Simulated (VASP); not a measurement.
Write the native input for VASP 6.6.1 that does the following.

| Property | Result |
| --- | --- |
| Task | single point |
| Functional | PBE |
| Dispersion | D3(BJ) |
| Potentials or basis | VASP PAW PBE potentials, release 64 (Ga_d, P) |
| Cutoff | 400 eV |
| k mesh | 9 × 9 × 1 |
| Occupations | gaussian, width 0.05 eV |
| Spin | no spin polarisation |
| Dipole correction | yes |
| Further INCAR settings | ALGO = Normal; EDIFF = 1e-06; NBANDS = 26; NELMDL = -8 |

The structure of GaP lies in POSCAR:

```
GaP
1.0
    3.8810980839      0.0000000000      0.0000000000
   -1.9405490420      3.3611295353      0.0000000000
    0.0000000000      0.0000000000     18.2908070583
Ga P
2 2
Direct
    0.3333333333      0.6666666667      0.2676428390
    0.0000000000      1.0000000000      0.5385660144
    0.6666666667      0.3333333333      0.2460252293
    0.3333333333      0.6666666667      0.5169484047
```

One way to write it, as run:

INCAR

```
SYSTEM = GaP
PREC     = Accurate       ! precision mode
ENCUT    = 400            ! plane-wave cutoff, eV
EDIFF    = 1E-6           ! SCF threshold, eV
ISMEAR   = 0              ! smearing method
SIGMA    = 0.05           ! smearing width, eV
LREAL    = .False.        ! projectors in reciprocal space
LASPH    = .True.         ! aspherical terms in the spheres
NELM     = 120            ! most SCF steps
ALGO     = Normal         ! electronic algorithm
ISIF     = 2              ! what is computed and relaxed
LWAVE    = .False.        ! write WAVECAR
LCHARG   = .True.         ! write CHGCAR
LDIPOL   = .True.       
IDIPOL   = 3            
DIPOL    = 0.5 0.5 0.392
GGA      = PE             ! functional
IVDW     = 12             ! dispersion correction
LELF     = .True.         ! ELF
LVHAR    = .True.       
LVACPOTAV= .True.       
NBANDS   = 26             ! bands
GGA_COMPAT= .False.      
NELMDL   = -8
```

KPOINTS

```
regular mesh
0
Gamma
  9 9 1
  0 0 0
```

Potentials or basis: VASP PAW PBE potentials, release 64 (Ga_d, P).

Command:

```console
$ cat potpaw_PBE.64/Ga_d/POTCAR potpaw_PBE.64/P/POTCAR > POTCAR
$ mpirun -np 1 vasp_std > vasp.out
```

Results of the run:

| Property | Result |
| --- | --- |
| Largest force | 0.076 eV/Å |
| Band gap on the k mesh | 0.91 eV (least direct gap 1.32 eV) |
| Dispersion energy per atom | -0.155 eV |

It took 55 s on 1 thread of Intel(R) Xeon(R) 6975P-C (Granite Rapids) (shared host), peak memory 0.3 GiB.
